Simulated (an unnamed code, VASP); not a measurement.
TiTe2 in VASP and in the unnamed code

```
Ti Te
1.0
     3.76902    0.00000    0.00000
    -1.88451    3.26407    0.00000
     0.00000    0.00000    6.89766
Ti Te
1 2
Direct
  0.00000 0.00000 0.00000
  0.66667 0.33333 0.25087
  0.33333 0.66667 0.74913
```

Alike in both runs: task single point; functional PBE; k mesh 12 × 12 × 8; occupations gaussian, width 0.1 eV; non-collinear spin, spin-orbit coupling.

|  | VASP | unnamed code |
| --- | --- | --- |
| version | VASP 6.6.1 | unnamed code |
| potentials or method | VASP PAW PBE potentials, release 64 (Ti_sv, Te) | plane waves, PAW |
| plane-wave cutoff (eV) | 520 | 420 |
| valence electrons in the cell | 24 | 44 |

The unnamed code gave:

* pressure (GPa): 0.1
* traceless stress, the component that is largest in VASP (GPa): -0.06
* rms of the force components (eV/Å): 0.002

Task: What did VASP give for the same quantities?

Result: Pressure (GPa): 0.1; traceless stress, the component that is largest in VASP (GPa): -0.03; rms of the force components (eV/Å): 0.009.

Atom by atom the forces differ by 0.007 eV/Å (rms over components). VASP's potentials hold 24 valence electrons a cell and the unnamed code's 44, so a difference there can come from the potentials and not from the codes.

Run times:

- unnamed code: 122 s of wall time on 1 thread of an Intel Xeon 6975P-C (Granite Rapids), started by `dft run input.yaml --threads 1 --pin off --max-ram 2560MiB --backend cpu --events-out ev --progress --plain --runs-dir out`.

Each run was timed once on a shared host, so it is rough. A time includes anything else that the run computed. The unnamed code was a development build.
